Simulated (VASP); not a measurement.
**RaSe: single point with PBEsol**

Crystal: RaSe.

```
CELL_PARAMETERS angstrom
4.57592 0.00000 0.00000
-2.28796 3.96286 0.00000
0.00000 0.00000 4.17240
ATOMIC_POSITIONS crystal
Ra 0.00000 0.00000 0.00000
Se 0.66667 0.33333 0.50000
```

- Program: VASP 6.6.1
- Task: single point
- Functional: PBEsol
- Potentials or basis: VASP PAW PBE potentials, release 64 (Ra_sv, Se)
- Cutoff: 520 eV
- k mesh: 6 × 6 × 6
- Occupations: gaussian, width 0.05 eV
- Spin: no spin polarisation

- Pressure: 0.0 GPa
- Band gap on the k mesh: 1.61 eV

Stress tensor (GPa, compression positive):
```
-0.01  0.00  0.00
 0.00 -0.01  0.00
 0.00  0.00  0.13
```

Levels at points of the mesh, in eV from the valence-band top:
| k point | band 4 | band 5 | band 6 | band 7 | band 8 | band 9 | band 10 | band 11 | band 12 | band 13 |
| --- | --- | --- | --- | --- | --- | --- | --- | --- | --- | --- |
| (0.00, 0.00, 0.00) | -10.45 | -10.31 | -0.81 | -0.81 | 0.00 | 1.61 | 2.13 | 5.38 | 5.38 | 6.70 |
| (0.50, 0.00, 0.00) | -10.20 | -9.64 | -2.20 | -0.69 | -0.43 | 2.03 | 5.22 | 5.53 | 5.95 | 6.17 |
| (0.00, 0.00, 0.50) | -10.34 | -9.32 | -2.72 | -0.73 | -0.73 | 3.88 | 3.88 | 4.38 | 4.62 | 4.62 |
| (0.50, 0.00, 0.50) | -10.49 | -10.46 | -1.63 | -1.28 | -1.20 | 3.31 | 4.64 | 7.06 | 7.39 | 7.46 |

Run time: 14 s on 1 thread of Intel(R) Xeon(R) 6975P-C (Granite Rapids) (shared host), peak memory 0.22 GiB.

Caveat: the PAW data sets were made with another functional, which shifts forces and pressure a little; spin-orbit coupling is left out, which moves the levels of the heavy elements. A k mesh can miss the band edges.
